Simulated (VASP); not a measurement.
# BAs (R3m) in VASP: notebook

The runs below take BAs through relaxation of the atoms, with r2SCAN.

Program: VASP 6.6.1. These are calculated values, not measurements. Logs are shortened: lines on timing, memory, paths and dates and some standing lists are left out, and cuts for length are marked.

## 1. The cell of the first run

The structure is trigonal, space group R3m (No. 160). The conventional cell has a = 3.416 Å, b = 3.416 Å, c = 8.267 Å, α = 90.00°, β = 90.00°, γ = 120.00°. Within 2.7 Å of B (site symmetry 3m) lie 4 As at 2.07 to 2.09 Å. As (site symmetry 3m) has 4 B at 2.07 to 2.09 Å within 2.7 Å.

## 2. Relaxation of the atoms, r2SCAN (strained cell)

Contents of POSCAR:

```
BAs
1.0
   -0.0191366979      2.3960365839      2.3960365839
    2.3960365839     -0.0191366979      2.3960365839
    2.3960365839      2.3960365839     -0.0191366979
B As
1 1
Direct
   -0.0003082570     -0.0003082570     -0.0003082570
    0.2503082570      0.2503082570      0.2503082570
```

Contents of INCAR.step1:

```
PREC     = Accurate       # precision mode
ENCUT    = 500            # plane-wave cutoff, eV
ISMEAR   = 0              # smearing method
SIGMA    = 0.02           # smearing width, eV
LREAL    = F              # projectors in reciprocal space
LASPH    = T              # aspherical terms in the spheres
NELM     = 120            # most SCF steps
GGA      = PE             # functional
ALGO     = Normal         # electronic algorithm
EDIFF    = 1E-5           # SCF threshold, eV
LWAVE    = T              # write WAVECAR
LCHARG   = F              # write CHGCAR
GGA_COMPAT= F            
IBRION   = 2              # ionic algorithm
EDIFFG   = -0.01          # ionic threshold
NELMIN   = 4            
NSW      = 100            # ionic steps
```

Contents of INCAR.step2:

```
PREC     = Accurate       # precision mode
ENCUT    = 500            # plane-wave cutoff, eV
EDIFF    = 1E-7           # SCF threshold, eV
ISMEAR   = 0              # smearing method
SIGMA    = 0.02           # smearing width, eV
LREAL    = F              # projectors in reciprocal space
LASPH    = T              # aspherical terms in the spheres
NELM     = 120            # most SCF steps
ALGO     = Normal         # electronic algorithm
ISIF     = 2              # what is computed and relaxed
LWAVE    = F              # write WAVECAR
LCHARG   = F              # write CHGCAR
METAGGA  = R2SCAN         # meta-GGA
LMIXTAU  = T            
IBRION   = 2              # ionic algorithm
NSW      = 60             # ionic steps
EDIFFG   = -0.002         # ionic threshold
ISTART   = 1            
GGA_COMPAT= F            
NELMIN   = 4
```

Contents of KPOINTS:

```
regular mesh
0
Gamma
  9 9 9
```

Potentials or basis: VASP PAW PBE potentials, release 64 (B, As).

On the command line:

```
> cat potpaw_PBE.64/B/POTCAR potpaw_PBE.64/As/POTCAR > POTCAR
> cp INCAR.step1 INCAR
> mpirun -np 1 vasp_std > vasp.out
> cp INCAR.step2 INCAR
> mpirun -np 1 vasp_std > vasp.out
```

OUTCAR:

```text
PREC = Accurate
   ENCUT = 500
   EDIFF = 1E-7
   ISMEAR = 0
   LREAL = F
   LASPH = T
   NELM = 120
   ISIF = 2
   METAGGA = R2SCAN
   IBRION = 2
   NSW = 60
   EDIFFG = -0.002
   ISTART = 1
   NELMIN = 4

 ion  position               nearest neighbor table
   1  1.000  1.000  1.000-   2 2.07   2 2.09   2 2.09   2 2.09
   2  0.250  0.250  0.250-   1 2.07   1 2.09   1 2.09   1 2.09

  LATTYP: Found a trigonal (rhomboedric) cell.
 ALAT       =     3.3885614700
 COS(alpha) =     0.4919974942

  Lattice vectors:

 A1 = (  -0.0191366979,   2.3960365839,   2.3960365839)
 A2 = (   2.3960365839,  -0.0191366979,   2.3960365839)
 A3 = (   2.3960365839,   2.3960365839,  -0.0191366979)

Analysis of symmetry for initial positions (statically):
=====================================================================
 Subroutine PRICEL returns:
 Original cell was already a primitive cell.

 Routine SETGRP: Setting up the symmetry group for a
 trigonal (rhombohedral) supercell.

 Subroutine GETGRP returns: Found  6 space group operations
 (whereof  6 operations were pure point group operations)
 out of a pool of 12 trial point group operations.

The static configuration has the point symmetry C_3v.

Analysis of symmetry for dynamics (positions and initial velocities):
=====================================================================
 Subroutine PRICEL returns:
 Original cell was already a primitive cell.

 Routine SETGRP: Setting up the symmetry group for a
 trigonal (rhombohedral) supercell.

 Subroutine GETGRP returns: Found  6 space group operations
 (whereof  6 operations were pure point group operations)
 out of a pool of 12 trial point group operations.

The dynamic configuration has the point symmetry C_3v.

 Subroutine INISYM returns: Found  6 space group operations
 (whereof  6 operations are pure point group operations),
 and found     1 'primitive' translations

----------------------------------------------------------------------------------------

                                     Primitive cell

  volume of cell :      27.8408

  direct lattice vectors                    reciprocal lattice vectors
    -0.019136698  2.396036584  2.396036584    -0.206194435  0.207854531  0.207854531
     2.396036584 -0.019136698  2.396036584     0.207854531 -0.206194435  0.207854531
     2.396036584  2.396036584 -0.019136698     0.207854531  0.207854531 -0.206194435

  length of vectors
     3.388561470  3.388561470  3.388561470     0.359058710  0.359058710  0.359058710

  position of ions in fractional coordinates (direct lattice)
     0.999691743  0.999691743  0.999691743
     0.250308257  0.250308257  0.250308257

  ion indices of the primitive-cell ions
   primitive index   ion index
                 1           1
                 2           2

----------------------------------------------------------------------------------------

 KPOINTS: regular mesh

Automatic generation of k-mesh.
 Grid dimensions read from file:
 generate k-points for:    9    9    9

 Generating k-lattice:

  Cartesian coordinates                     Fractional coordinates (reciprocal lattice)
    -0.022910493  0.023094948  0.023094948     0.111111111 -0.000000000 -0.000000000
     0.023094948 -0.022910493  0.023094948    -0.000000000  0.111111111 -0.000000000
     0.023094948  0.023094948 -0.022910493    -0.000000000 -0.000000000  0.111111111

  Length of vectors
     0.039895412  0.039895412  0.039895412

[... 56 lines left out ...]
   NSW    =     60    number of steps for IOM
   IBRION =      2    ionic relax: 0-MD 1-quasi-New 2-CG
   NFREE  =      1    steps in history (QN), initial steepest desc. (CG)
   ISIF   =      2    stress and relaxation
   ISYM   =      2    0-nonsym 1-usesym 2-fastsym
   POTIM  = 0.5000    time-step for ionic-motion
   TEBEG  =    0.0;   TEEND  =   0.0 temperature during run
   PSTRESS=    0.0 pullay stress
   NELECT =       8.0000    total number of electrons
   NUPDOWN=      -1.0000    fix difference up-down
   EMIN   =  10.00;   EMAX   =-10.00  energy-range for DOS
   EFERMI =   0.00;   METHOD = LEGACY
   ISMEAR =     0;   SIGMA  =   0.02  broadening in eV -4-tet -1-fermi 0-gaus
   EFERMI_NEDOS =   21; number of points for ismear=-14 and -15
   IALGO  =     38    algorithm
   IMIX   =      4    mixing-type and parameters
     AMIX     =   0.40;   BMIX     =  1.00
     AMIX_MAG =   1.60;   BMIX_MAG =  1.00
  volume/ion in A,a.u.               =      13.92        93.94
  Fermi-wavevector in a.u.,A,eV,Ry     =   1.080299  2.041470 15.878631  1.167046
  Thomas-Fermi vector in A             =   2.216287
   LORBIT       =      0    0 simple, 1 ext, 2 COOP (PROOUT), +10 PAW based schemes
   METAGGA = R2SCAN    functional components
   LHFCALC =     F    Hartree Fock is set to
   AEXX    =    0.0000 exact exchange contribution
   IVDW    =     0    specifies the selected vdW correction
   LEPSILON=     F    determine dielectric tensor
   LRPA    =     F    only Hartree local field effects (RPA)
 conjugate gradient relaxation of ions
 non-spin polarized calculation
 Gauss-broadening in eV      SIGMA  =   0.02
  energy-cutoff  :      500.00
  volume of cell :       27.84
 maximum number of plane-waves:       719
 NGX is ok and might be reduce to    28
   NGX = 13   NGY = 13   NGZ = 13

--------------------------------------- Ionic step        1  -------------------------------------------

 number of electron       8.0000000 magnetization

 Free energy of the ion-electron system (eV)
  ---------------------------------------------------
  ext. energy  EPLUGINS =         0.00000000
  ---------------------------------------------------
  free energy    TOTEN  =       -22.24988963 eV

  energy without entropy =      -22.24988963  energy(sigma->0) =      -22.24988963

------------------------ aborting loop because EDIFF is reached ----------------------------------------

  FORCE on cell =-STRESS in cart. coord.  units (eV):
  Direction    XX          YY          ZZ          XY          YZ          ZX
  --------------------------------------------------------------------------------------
  -------------------------------------------------------------------------------------
  Total       -0.3643153     -0.3643153     -0.3643153      0.2112626      0.2112626      0.2112626
  in kB      -20.9655248    -20.9655248    -20.9655248     12.1576891     12.1576891     12.1576891
  external PRESSURE =     -20.9655248 kB  Pullay stress =       0.0000000 kB

 VOLUME and BASIS-vectors are now :
 -----------------------------------------------------------------------------
  energy-cutoff  :      500.00
  volume of cell :       27.84
      direct lattice vectors                 reciprocal lattice vectors
    -0.019136698  2.396036584  2.396036584    -0.206194435  0.207854531  0.207854531
     2.396036584 -0.019136698  2.396036584     0.207854531 -0.206194435  0.207854531
     2.396036584  2.396036584 -0.019136698     0.207854531  0.207854531 -0.206194435

 POSITION                                       TOTAL-FORCE (eV/Angst)
 -----------------------------------------------------------------------------------
      4.77147      4.77147      4.77147        -0.001504     -0.001504     -0.001504
      1.19471      1.19471      1.19471         0.001504      0.001504      0.001504
 -----------------------------------------------------------------------------------
    total drift:                                0.000056      0.000056      0.000056

  FREE ENERGIE OF THE ION-ELECTRON SYSTEM (eV)
  ---------------------------------------------------
  free  energy   TOTEN  =       -22.2498896314 eV

  energy  without entropy=      -22.2498896314  energy(sigma->0) =      -22.24988963

--------------------------------------- Ionic step        2  -------------------------------------------

 number of electron       8.0000000 magnetization

 Free energy of the ion-electron system (eV)
  ---------------------------------------------------
  ext. energy  EPLUGINS =         0.00000000
  ---------------------------------------------------
  free energy    TOTEN  =       -22.24988976 eV

  energy without entropy =      -22.24988976  energy(sigma->0) =      -22.24988976

 E-fermi :   5.9384     XC(G=0): -11.0367

 val. band max:        5.8443482071   @ k =   0.0000   0.0000   0.0000
 cond. band min:       7.2274469825   @ k =   0.4444   0.4444   0.0000
 fundamental gap:      1.3830987754
 Fermi energy:         5.9384370015

 k-point     1 :       0.0000    0.0000    0.0000
  band No.  band energies     occupation
      1     -10.1701      2.00000
      2       5.7583      2.00000
      3       5.7583      2.00000
      4       5.8443      2.00000
      5       9.1469      0.00000
      6       9.1469      0.00000
      7       9.3101      0.00000
      8      10.6810      0.00000
[... 243 lines left out ...]
 k-point    24 :       0.4444    0.4444    0.0000
  band No.  band energies     occupation
      1      -6.2121      2.00000
      2      -2.6775      2.00000
      3       1.5819      2.00000
      4       1.7040      2.00000
      5       7.2274      0.00000
      6       7.8773      0.00000
      7      17.3433      0.00000
      8      17.3946      0.00000

 [... further k-points ...]

------------------------ aborting loop because EDIFF is reached ----------------------------------------

  FORCE on cell =-STRESS in cart. coord.  units (eV):
  Direction    XX          YY          ZZ          XY          YZ          ZX
  --------------------------------------------------------------------------------------
  -------------------------------------------------------------------------------------
  Total       -0.3643207     -0.3643207     -0.3643207      0.2103008      0.2103008      0.2103008
  in kB      -20.9658361    -20.9658361    -20.9658361     12.1023366     12.1023366     12.1023366
  external PRESSURE =     -20.9658361 kB  Pullay stress =       0.0000000 kB

 VOLUME and BASIS-vectors are now :
 -----------------------------------------------------------------------------
  energy-cutoff  :      500.00
  volume of cell :       27.84
      direct lattice vectors                 reciprocal lattice vectors
    -0.019136698  2.396036584  2.396036584    -0.206194435  0.207854531  0.207854531
     2.396036584 -0.019136698  2.396036584     0.207854531 -0.206194435  0.207854531
     2.396036584  2.396036584 -0.019136698     0.207854531  0.207854531 -0.206194435

 POSITION                                       TOTAL-FORCE (eV/Angst)
 -----------------------------------------------------------------------------------
      4.77139      4.77139      4.77139         0.000916      0.000916      0.000916
      1.19478      1.19478      1.19478        -0.000916     -0.000916     -0.000916
 -----------------------------------------------------------------------------------
    total drift:                                0.000013      0.000013      0.000013

  FREE ENERGIE OF THE ION-ELECTRON SYSTEM (eV)
  ---------------------------------------------------
  free  energy   TOTEN  =       -22.2498897634 eV

  energy  without entropy=      -22.2498897634  energy(sigma->0) =      -22.24988976

 reached required accuracy - stopping structural energy minimisation
```

It took 3.2 min on 1 thread of AMD EPYC 9755, shared host; peak memory 0.14 GiB.

What came out:

* Free energy: -22.2499 eV
* Energy gained by relaxing: 0.0 meV/atom
* Ionic steps: 2
* Pressure after relaxing: -2.1 GPa
* Band gap on the k mesh: 1.38 eV (least direct gap 3.30 eV)

Final structure:
```cif
data_structure
_symmetry_space_group_name_H-M 'P 1'
_symmetry_Int_Tables_number 1
_cell_length_a 3.3886
_cell_length_b 3.3886
_cell_length_c 3.3886
_cell_angle_alpha 60.528
_cell_angle_beta 60.528
_cell_angle_gamma 60.528
_cell_volume 27.84
loop_
_atom_site_label
_atom_site_type_symbol
_atom_site_fract_x
_atom_site_fract_y
_atom_site_fract_z
_atom_site_occupancy
B1 B 0.99968 0.99968 0.99968 1
As1 As 0.25032 0.25032 0.25032 1
```

Caveat: the cell differs from its parent crystal (strained cell); the PAW data sets were made with another functional, which shifts forces and pressure a little.

(Continued in part 2 of 2.)
